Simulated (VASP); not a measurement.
# MgSi7O15 (a cell with a defect) in VASP: a series of runs

MgSi7O15 (a cell with a defect) is run at these levels: PBE; tasks: single point.

Program: VASP 6.6.1. These are calculated values, not measurements. Logs are shortened: lines on timing, memory, paths and dates and some standing lists are left out, and cuts for length are marked.

### Step 1. The cell of the first run

The cell holds a defect, 23 atoms: a = 8.726 Å, b = 8.726 Å, c = 7.186 Å, α = 65.69°, β = 65.69°, γ = 48.63°.

### Step 2. Single point, PBE

File INCAR:

```
ALGO = Normal ; EDIFF = 1E-6
ENCUT = 520 ; GGA = PE
GGA_COMPAT = False ; ISIF = 2
ISMEAR = -1 ; LASPH = True
LCHARG = True ; LELF = True
LREAL = False ; LVHAR = True
LWAVE = False ; NBANDS = 77
NELM = 120 ; PREC = Accurate
SIGMA = 0.01
```

File KPOINTS:

```
k-points
0
Gamma
  1 1 1
```

File POSCAR:

```
MgSi7O15
1.0
    0.0000000000      5.0813926200      7.0944097500
    5.0813926200      0.0000000000      7.0944097500
    5.0813926200      5.0813926200      0.0000000000
Si Mg O
7 1 15
Direct
    0.2552328727      0.2346269074      0.4493088283
    0.7365534155      0.7476007807      0.9321981717
   -0.0189457915      0.6951198735      0.1916943007
    0.5815600639      0.1619561955      0.6029445493
    0.4249180219      0.8275663022      0.3502828521
    0.9469749173      0.3051079639      0.8911402804
    0.0168328152     -0.0046219332      0.2970274037
    0.5885755314      0.4425246246      0.7276083379
    0.1140544425      0.2170998159      0.6763774923
    0.5427546145      0.7696571757      0.1167189296
    1.0048436810      0.8401150205      0.2316575048
    0.4364685765      0.2393362006      0.4487401323
    0.8600077445      0.7874923875      1.0178806049
    0.2105922604      0.8423436798      0.4154772520
    0.7384348296      0.3354295606      0.9267683209
    0.0693338732      0.1312385564      0.0844977746
    0.5746966189      0.6643895503      0.5114902619
    0.3481834177      0.0639276815      0.3251032688
    0.9117339953      0.5204575975      0.8741413894
    0.4687456259      0.3188308177      0.7485775496
    0.7981727127      0.1352093773      0.4470825693
    0.0965585064      0.4605528163      0.3005590066
    0.6596354259      0.9214990723      0.7252376839
```

Potentials or basis: VASP PAW PBE potentials, release 64 (Si, Mg, O).

Command:

```
$ cat potpaw_PBE.64/Si/POTCAR potpaw_PBE.64/Mg/POTCAR potpaw_PBE.64/O/POTCAR > POTCAR
$ mpirun -np 1 vasp_gam > vasp.out
```

OUTCAR:

```text
EDIFF = 1E-6
   ENCUT = 520
   GGA = PE
   ISIF = 2
   ISMEAR = -1
   LASPH = True
   LREAL = False
   NELM = 120
   PREC = Accurate

 ion  position               nearest neighbor table
   1  0.255  0.235  0.449-  18 1.60  12 1.61   9 1.61  22 1.68   4 3.06   5 3.09
   2  0.737  0.748  0.932-  23 1.61  10 1.61  19 1.61  13 1.70   5 3.07   6 3.08   3 3.09   4 3.10

   3  0.981  0.695  0.192-  22 1.56  11 1.56  13 1.57   2 3.09
   4  0.582  0.162  0.603-  20 1.58  12 1.64  23 1.65  21 1.66   8 2.97   1 3.06   2 3.10   7 3.14

   5  0.425  0.828  0.350-  17 1.58  18 1.64  10 1.65  14 1.66   7 2.96   2 3.07   1 3.09   8 3.17

   6  0.947  0.305  0.891-  15 1.58  16 1.65  19 1.65   9 1.66   7 3.00   2 3.08   8 3.08
   7  0.017  0.995  0.297-  16 1.61  21 1.61  14 1.62  11 1.68   5 2.96   6 3.00   4 3.14
   8  0.589  0.443  0.728-  15 1.86  20 1.87  17 1.88   4 2.97   6 3.08   5 3.17
   9  0.114  0.217  0.676-   1 1.61   6 1.66
  10  0.543  0.770  0.117-   2 1.61   5 1.65
  11  0.005  0.840  0.232-   3 1.56   7 1.68
  12  0.436  0.239  0.449-   1 1.61   4 1.64
  13  0.860  0.787  0.018-   3 1.57   2 1.70
  14  0.211  0.842  0.415-   7 1.62   5 1.66
  15  0.738  0.335  0.927-   6 1.58   8 1.86
  16  0.069  0.131  0.084-   7 1.61   6 1.65
  17  0.575  0.664  0.511-   5 1.58   8 1.88
  18  0.348  0.064  0.325-   1 1.60   5 1.64
  19  0.912  0.520  0.874-   2 1.61   6 1.65
  20  0.469  0.319  0.749-   4 1.58   8 1.87
  21  0.798  0.135  0.447-   7 1.61   4 1.66
  22  0.097  0.461  0.301-   3 1.56   1 1.68
  23  0.660  0.921  0.725-   2 1.61   4 1.65

  LATTYP: Found a body centered tetragonal cell.
 ALAT       =     7.1861743589
 C/A-ratio  =     1.9744607897

  Lattice vectors:

 A1 = (  -5.0813926200,   0.0000000000,   7.0944097500)
 A2 = (   5.0813926200,   0.0000000000,   7.0944097500)
 A3 = (   0.0000000000,   5.0813926200,  -7.0944097500)

Analysis of symmetry for initial positions (statically):
=====================================================================
 Subroutine PRICEL returns:
 Original cell was already a primitive cell.

 Routine SETGRP: Setting up the symmetry group for a
 body centered tetragonal supercell.

 Subroutine GETGRP returns: Found  1 space group operations
 (whereof  1 operations were pure point group operations)
 out of a pool of 16 trial point group operations.

The static configuration has the point symmetry C_1 .

Analysis of symmetry for dynamics (positions and initial velocities):
=====================================================================
 Subroutine PRICEL returns:
 Original cell was already a primitive cell.

 Routine SETGRP: Setting up the symmetry group for a
 body centered tetragonal supercell.

 Subroutine GETGRP returns: Found  1 space group operations
 (whereof  1 operations were pure point group operations)
 out of a pool of 16 trial point group operations.

The dynamic configuration has the point symmetry C_1 .

 Subroutine INISYM returns: Found  1 space group operations
 (whereof  1 operations are pure point group operations),
 and found     1 'primitive' translations

----------------------------------------------------------------------------------------

                                     Primitive cell

  volume of cell :     366.3631

  direct lattice vectors                    reciprocal lattice vectors
     0.000000000  5.081392620  7.094409750    -0.098398222  0.098398222  0.070478027
     5.081392620  0.000000000  7.094409750     0.098398222 -0.098398222  0.070478027
     5.081392620  5.081392620  0.000000000     0.098398222  0.098398222 -0.070478027

  length of vectors
     8.726465531  8.726465531  7.186174359     0.155985809  0.155985809  0.155985809

  position of ions in fractional coordinates (direct lattice)
     0.255232873  0.234626907  0.449308828
     0.736553415  0.747600781  0.932198172
     0.981054208  0.695119873  0.191694301
     0.581560064  0.161956195  0.602944549
     0.424918022  0.827566302  0.350282852
     0.946974917  0.305107964  0.891140280
[... 15 lines left out ...]
     0.096558506  0.460552816  0.300559007
     0.659635426  0.921499072  0.725237684

  ion indices of the primitive-cell ions
   primitive index   ion index
                 1           1
                 2           2
                 3           3
                 4           4
                 5           5
                 6           6
[... 15 lines left out ...]
                22          22
                23          23

----------------------------------------------------------------------------------------

 KPOINTS: k-points

Automatic generation of k-mesh.
 Grid dimensions read from file:
 generate k-points for:    1    1    1

 Generating k-lattice:

  Cartesian coordinates                     Fractional coordinates (reciprocal lattice)
    -0.098398222  0.098398222  0.070478027     1.000000000  0.000000000  0.000000000
     0.098398222 -0.098398222  0.070478027     0.000000000  1.000000000  0.000000000
     0.098398222  0.098398222 -0.070478027    -0.000000000 -0.000000000  1.000000000

  Length of vectors
     0.155985809  0.155985809  0.155985809

  Shift w.r.t. Gamma in fractional coordinates (k-lattice)
     0.000000000  0.000000000  0.000000000

 Subroutine IBZKPT returns following result:
 ===========================================

 Found      1 irreducible k-points:

 Following reciprocal coordinates:
            Coordinates               Weight
  0.000000  0.000000  0.000000      1.000000
   k-points           NKPTS =      1   k-points in BZ     NKDIM =      1   number of bands    NBANDS=     77
   number of dos      NEDOS =    301   number of ions     NIONS =     23
   total plane-waves  NPLWV = 264600
   dimension x,y,z NGX =    70 NGY =   70 NGZ =   54
   dimension x,y,z NGXF=   140 NGYF=  140 NGZF=  108
   ions per type =               7   1  15
   NGX,Y,Z   is equivalent  to a cutoff of  13.34, 13.34, 12.49 a.u.
   NGXF,Y,Z  is equivalent  to a cutoff of  26.67, 26.67, 24.98 a.u.
 SYSTEM =  unknown system
   PREC   = accura    normal or accurate (medium, high low for compatibility)
   ISTART =      0    job   : 0-new  1-cont  2-samecut
   ICHARG =      2    charge: 1-file 2-atom 10-const
   ISPIN  =      1    spin polarized calculation?
   LNONCOLLINEAR =      F non collinear calculations
   LSORBIT =      F    spin-orbit coupling
   LASPH  =      T    aspherical Exc in radial PAW
   ENCUT  =  520.0 eV  38.22 Ry    6.18 a.u.  16.23 16.23 13.36*2*pi/ulx,y,z
   NELM   =    120;   NELMIN=  2; NELMDL= -5     # of ELM steps
   EDIFF  = 0.1E-05   stopping-criterion for ELM
   LREAL  =      F    real-space projection
   EDIFFG = 0.1E-04   stopping-criterion for IOM
   NSW    =      0    number of steps for IOM
   IBRION =     -1    ionic relax: 0-MD 1-quasi-New 2-CG
   NFREE  =      0    steps in history (QN), initial steepest desc. (CG)
   ISIF   =      2    stress and relaxation
   ISYM   =      2    0-nonsym 1-usesym 2-fastsym
   POTIM  = 0.5000    time-step for ionic-motion
   TEBEG  =    0.0;   TEEND  =   0.0 temperature during run
   PSTRESS=    0.0 pullay stress
   NELECT =     120.0000    total number of electrons
   NUPDOWN=      -1.0000    fix difference up-down
   EMIN   =  10.00;   EMAX   =-10.00  energy-range for DOS
   EFERMI =   0.00;   METHOD = LEGACY
   ISMEAR =    -1;   SIGMA  =   0.01  broadening in eV -4-tet -1-fermi 0-gaus
   EFERMI_NEDOS =   21; number of points for ismear=-14 and -15
   IALGO  =     38    algorithm
   IMIX   =      4    mixing-type and parameters
     AMIX     =   0.40;   BMIX     =  1.00
     AMIX_MAG =   1.60;   BMIX_MAG =  1.00
  volume/ion in A,a.u.               =      15.93       107.49
  Fermi-wavevector in a.u.,A,eV,Ry     =   1.128491  2.132538 17.326901  1.273491
  Thomas-Fermi vector in A             =   2.265181
   LORBIT       =      0    0 simple, 1 ext, 2 COOP (PROOUT), +10 PAW based schemes
   GGA     = PE    functional components
   LHFCALC =     F    Hartree Fock is set to
   AEXX    =    0.0000 exact exchange contribution
   IVDW    =     0    specifies the selected vdW correction
   LEPSILON=     F    determine dielectric tensor
   LRPA    =     F    only Hartree local field effects (RPA)
 non-spin polarized calculation
  energy-cutoff  :      520.00
  volume of cell :      366.36
 maximum number of plane-waves:      4932
 NGX is ok and might be reduce to    70
   NGX = 33   NGY = 33   NGZ = 27

 number of electron     120.0000001 magnetization

 Free energy of the ion-electron system (eV)
  ---------------------------------------------------
  ext. energy  EPLUGINS =         0.00000000
  ---------------------------------------------------
  free energy    TOTEN  =      -173.64416760 eV

  energy without entropy =     -173.64416760  energy(sigma->0) =     -173.64416760

 E-fermi :   0.3908     XC(G=0):  -7.9451

 val. band max:        0.0695344455   @ k =   0.0000   0.0000   0.0000
 cond. band min:       3.3475894593   @ k =   0.0000   0.0000   0.0000
 fundamental gap:      3.2780550138
 Fermi energy:         0.3907878691

 k-point     1 :       0.0000    0.0000    0.0000
  band No.  band energies     occupation
      1     -20.4590      2.00000
      2     -19.6709      2.00000
      3     -19.6646      2.00000
      4     -19.3293      2.00000
      5     -18.7779      2.00000
      6     -18.7208      2.00000
[... 64 lines left out ...]
     71       8.6373      0.00000
     72       8.6979      0.00000
 [bands above 72 left out]

------------------------ aborting loop because EDIFF is reached ----------------------------------------

  FORCE on cell =-STRESS in cart. coord.  units (eV):
  Direction    XX          YY          ZZ          XY          YZ          ZX
  --------------------------------------------------------------------------------------
  -------------------------------------------------------------------------------------
  Total        0.5489963      4.5901537      4.1787530      0.6297684      0.3671872      1.9222258
  in kB        2.4008678     20.0736360     18.2745006      2.7540998      1.6057810      8.4062679
  external PRESSURE =      13.5830015 kB  Pullay stress =       0.0000000 kB

 VOLUME and BASIS-vectors are now :
 -----------------------------------------------------------------------------
  energy-cutoff  :      520.00
  volume of cell :      366.36
      direct lattice vectors                 reciprocal lattice vectors
     0.000000000  5.081392620  7.094409750    -0.098398222  0.098398222  0.070478027
     5.081392620  0.000000000  7.094409750     0.098398222 -0.098398222  0.070478027
     5.081392620  5.081392620  0.000000000     0.098398222  0.098398222 -0.070478027

 POSITION                                       TOTAL-FORCE (eV/Angst)
 -----------------------------------------------------------------------------------
      3.47535      3.58005      3.47527        -0.012225     -0.045925      0.007812
      8.53572      8.47958     10.52920        -0.025626     -0.031105      0.028325
      4.50625      5.95920     11.89147         0.112365     -0.008616     -0.037511
      3.88676      6.01893      5.27481        -0.079517     -0.016960      0.014304
      5.98511      3.93910      8.88564        -0.021398     -0.090731     -0.007508
      6.07861      9.34019      8.88279        -0.047455      0.068515      0.099668
[... 15 lines left out ...]
      3.86751      2.01791      3.95238         0.002736      0.066242     -0.023160
      8.36772      7.03708     11.21722        -0.041196     -0.023680      0.027100
 -----------------------------------------------------------------------------------
    total drift:                                0.000128     -0.000120     -0.000048

  FREE ENERGIE OF THE ION-ELECTRON SYSTEM (eV)
  ---------------------------------------------------
  free  energy   TOTEN  =      -173.6441676005 eV

  energy  without entropy=     -173.6441676005  energy(sigma->0) =     -173.64416760
```

Run time: 2.8 min. Hardware: 1 thread of Intel Xeon 8259CL, shared host; peak memory 0.56 GiB.

Results:

```
Free energy   : -173.6442 eV
Pressure      : 1.4 GPa
Largest force : 0.130 eV/Å
```

Forces on the atoms (eV/Å):
```
Si  -0.012 -0.046  0.008
Si  -0.026 -0.031  0.028
Si   0.112 -0.009 -0.038
Si  -0.080 -0.017  0.014
Si  -0.021 -0.091 -0.008
Si  -0.047  0.069  0.100
Si   0.022  0.008 -0.040
Mg  -0.036 -0.002  0.017
O    0.033  0.006 -0.004
O    0.019 -0.012 -0.006
O    0.115  0.012  0.002
O   -0.030  0.022  0.004
O    0.025 -0.055 -0.056
O    0.007  0.031  0.002
O    0.022 -0.076 -0.055
O   -0.017 -0.009  0.019
O   -0.041  0.100 -0.013
O   -0.028 -0.026 -0.028
O   -0.007  0.047 -0.015
O   -0.009  0.033  0.059
O    0.034  0.001  0.005
O    0.003  0.066 -0.023
O   -0.041 -0.024  0.027
```

Stress tensor (GPa, compression positive):
```
0.24 0.28 0.84
0.28 2.01 0.16
0.84 0.16 1.83
```

Caveat: the k points lie up to 0.98 Å⁻¹ apart, too coarse for converged energies, forces and pressures.

(Part 1 of 2 ends here.)
